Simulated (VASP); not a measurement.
Write the native input for VASP 6.6.1 that does the following.

* Task: single point
* Functional: PBEsol
* Potentials or basis: VASP PAW PBE potentials, release 64 (Zn, Se)
* Cutoff: 500 eV
* k mesh: 4 × 4 × 4
* Occupations: gaussian, width 0.02 eV
* Spin: no spin polarisation
* Dipole correction: no
* Further INCAR settings: ALGO = Normal; EDIFF = 1e-06; NBANDS = 26

The structure of ZnSe lies in POSCAR:

```
ZnSe
1.0
    4.0260526746      0.0000000000      0.0000000000
    0.0000000000      4.0260526746      0.0000000000
    0.0000000000      0.0000000000      5.5250398712
Zn Se
2 2
Direct
    0.0000000000      0.0000000000      0.0000000000
    0.5000000000      0.5000000000      0.0000000000
    0.0000000000      0.5000000000      0.2683794727
    0.5000000000      0.0000000000      0.7316205273
```

These files were run (other wordings do the same):

INCAR

```
  ALGO = Normal
  EDIFF = 1E-6
  ENCUT = 500
  GGA = PS
  GGA_COMPAT = F
  ISIF = 2
  ISMEAR = 0
  LASPH = T
  LCHARG = T
  LELF = T
  LREAL = F
  LVHAR = T
  LWAVE = F
  NBANDS = 26
  NELM = 120
  PREC = Accurate
  SIGMA = 0.02
```

KPOINTS

```
k-points
0
Gamma
  4 4 4
```

Potentials or basis: VASP PAW PBE potentials, release 64 (Zn, Se).

Command:

```console
$ cat potpaw_PBE.64/Zn/POTCAR potpaw_PBE.64/Se/POTCAR > POTCAR
$ mpirun -np 1 vasp_std > vasp.out
```

It gave:

```json
{
  "Pressure": "0.4 GPa",
  "Largest force": "0.049 eV/Å",
  "Band gap on the k mesh": "1.71 eV"
}
```

Caveat: the PAW data sets were made with another functional, which shifts forces and pressure a little.

Run time: 25 s on 1 thread of AMD EPYC 7R43 64-Core Processor (Zen 3), with other jobs on the host, peak memory 0.16 GiB.
